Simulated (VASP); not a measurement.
Set up this calculation in VASP 6.6.1, as the native input.

- Task: single point
- Functional: PBEsol
- Potentials or basis: VASP PAW PBE potentials, release 64 (Ta_pv, B, Mo_sv)
- Cutoff: 520 eV
- k mesh: 10 × 10 × 10
- Occupations: gaussian, width 0.1 eV
- Spin: no spin polarisation
- Dipole correction: no
- Further INCAR settings: ALGO = Normal; EDIFF = 1e-06; NBANDS = 24

The structure of TaB2Mo lies in POSCAR:

```
TaB2Mo
1.0
    3.1068125702     -0.0077312856     -0.0165580835
   -0.0267139221      1.5584817361      4.2244510271
   -0.0187321238     -1.6356795588      4.2534891170
Ta B Mo
1 2 1
Direct
    0.0145145375      0.1158579595      0.1786621274
    0.5106570597      0.5423552710      0.5488954286
   -0.0110698593      0.4473392715      0.4419689024
    0.5209064403      0.8630176132      0.8485159085
```

These files were run (other wordings do the same):

INCAR

```
SYSTEM = TaB2Mo
PREC = Accurate ; ENCUT = 520
EDIFF = 1E-6 ; ISMEAR = 0
SIGMA = 0.1 ; LREAL = .False.
LASPH = .True. ; NELM = 100
ALGO = Normal ; ISIF = 2
LWAVE = .False. ; LCHARG = .False.
GGA = PS ; NBANDS = 24
```

KPOINTS

```
regular mesh
0
Gamma
  10 10 10
  0 0 0
```

Potentials or basis: VASP PAW PBE potentials, release 64 (Ta_pv, B, Mo_sv).

Command:

```sh
$ cat potpaw_PBE.64/Ta_pv/POTCAR potpaw_PBE.64/B/POTCAR potpaw_PBE.64/Mo_sv/POTCAR > POTCAR
$ mpirun -np 1 vasp_std > vasp.out
```

Results of the run:

```
Pressure      : 7.3 GPa
Largest force : 1.890 eV/Å
```

Caveat: the PAW data sets were made with another functional, which shifts forces and pressure a little.

It took 5.6 min on 1 thread of Intel Xeon 6975P-C, with other jobs on the host, peak memory 0.61 GiB.
